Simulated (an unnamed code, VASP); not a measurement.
**Mn in VASP and in the unnamed code**

INCAR

```
SYSTEM = Mn
  PREC = Accurate
  ENCUT = 600
  EDIFF = 1E-6
  ISMEAR = -1
  SIGMA = 0.05
  LREAL = .False.
  LASPH = .True.
  NELM = 150
  ALGO = Normal
  ISIF = 3
  LWAVE = .False.
  LCHARG = .False.
  ISPIN = 2
  MAGMOM = 3 -3
  LORBIT = 11
  LMAXMIX = 4
  GGA = RP
  IBRION = 2
  NSW = 80
  EDIFFG = -0.01
```

The input KPOINTS:

```
regular mesh
0
Gamma
  11 11 11
  0 0 0
```

Contents of POSCAR:

```
Mn
1.0
    0.0000000000      2.5125686141      2.5125686141
    2.5125686141      0.0000000000      2.5125686141
    2.5125686141      2.5125686141      0.0000000000
Mn
2
Direct
    0.1250000000      0.1250000000      0.1250000000
    0.8750000000      0.8750000000      0.8750000000
```

Input for the unnamed code:

```yaml
crystal:
  lattice:
    - [0.0, 2.5125686141, 2.5125686141]
    - [2.5125686141, 0.0, 2.5125686141]
    - [2.5125686141, 2.5125686141, 0.0]
  atoms:
    - { symbol: Mn, position: [0.125, 0.125, 0.125], spin: 3.0 }
    - { symbol: Mn, position: [0.875, 0.875, 0.875], spin: -3.0 }
hamiltonian:
  xc: rpbe
  pseudopotentials:
    kind: paw
    paw:
      Mn: "pseudopotentials/Mn.paw"
basis:
  ecutwfc: 420
  fft_grid_basis: typed
kpoints:
  mp_grid: { grid: [11, 11, 11], shift: [0, 0, 0] }
magnetization:
  spin_polarized: true
scf:
  occupations: { method: fermi_dirac, width: 0.05 }
relax:
  max_steps: 60
  f_tol: 0.01
  cell: {}
```

Alike in both runs: task relaxation of cell and atoms; functional RPBE; k mesh 11 × 11 × 11; occupations fermi-dirac, width 0.05 eV; collinear spin.

```csv
,VASP,unnamed code
version,VASP 6.6.1,unnamed code
potentials or method,"VASP PAW PBE potentials, release 64 (Mn_pv), cutoff 600 eV","plane waves (420 eV) with PAW, scalar-relativistic"
valence electrons in the cell,26,30
```

The unnamed code gave:

```
net moment per atom (μB)                                      : 0.00
size of the moment on the site where the two differ most (μB) : 2.62
relaxed volume (Å³/atom)                                      : 18.68
relaxed cell length with the largest relative difference (Å)  : 3.752
```

Q: What did VASP give for the same quantities?

A: net moment per atom (μB): 0.00; size of the moment on the site where the two differ most (μB): 2.84; relaxed volume (Å³/atom): 18.87; relaxed cell length with the largest relative difference (Å): 3.765.

VASP's potentials were made for PBE, not for RPBE. Site moments also hang on the region over which each program counts them. VASP's potentials hold 26 valence electrons a cell and the unnamed code's 30, so a difference there can come from the potentials and not from the codes.

Noted on VASP's run: the volume moved by over 15 %.
